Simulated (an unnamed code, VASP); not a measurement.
MgF2 in VASP and in the unnamed code

```xyz
6
Lattice="4.4592 0.0000 0.0000 0.0000 4.4592 0.0000 0.0000 0.0000 3.1815" Properties=species:S:1:pos:R:3 pbc="T T T"
Mg    0.0000    0.0000    0.0000
Mg    2.2296    2.2296    1.5908
F     1.3001    1.3001    0.0000
F     0.9295    3.5297    1.5908
F     3.1591    3.1591    0.0000
F     3.5297    0.9295    1.5908
```

Change from the starting cell: strained.

Alike in both runs: task single point; functional r2SCAN; k mesh 6 × 6 × 8; occupations gaussian, width 0.02 eV; no spin polarisation.

|  | VASP | unnamed code |
| --- | --- | --- |
| version | VASP 6.6.1 | unnamed code |
| potentials or method | VASP PAW PBE potentials, release 64 (Mg_sv, F) | scalar-relativistic, plane waves, PAW |
| plane-wave cutoff (eV) | 920 | 500 |
| valence electrons in the cell | 48 | 48 |

|  | VASP | unnamed code | unnamed code less VASP |
| --- | --- | --- | --- |
| gap on the k mesh at the Fermi level (eV) | 8.16 | 8.15 | -0.001 |
| least direct gap on the mesh (eV) | 8.16 | 8.15 | -0.001 |
| pressure (GPa) | 4.8 | 4.3 | -0.43 |
| traceless stress, the component that is largest in VASP (GPa) | -10.10 | -9.88 | +0.222 |
| rms of the force components (eV/Å) | 0.632 | 0.611 | -0.0206 |

VASP's potentials were made for PBE, not for r2SCAN. Atom by atom the forces differ by 0.021 eV/Å (rms over components).
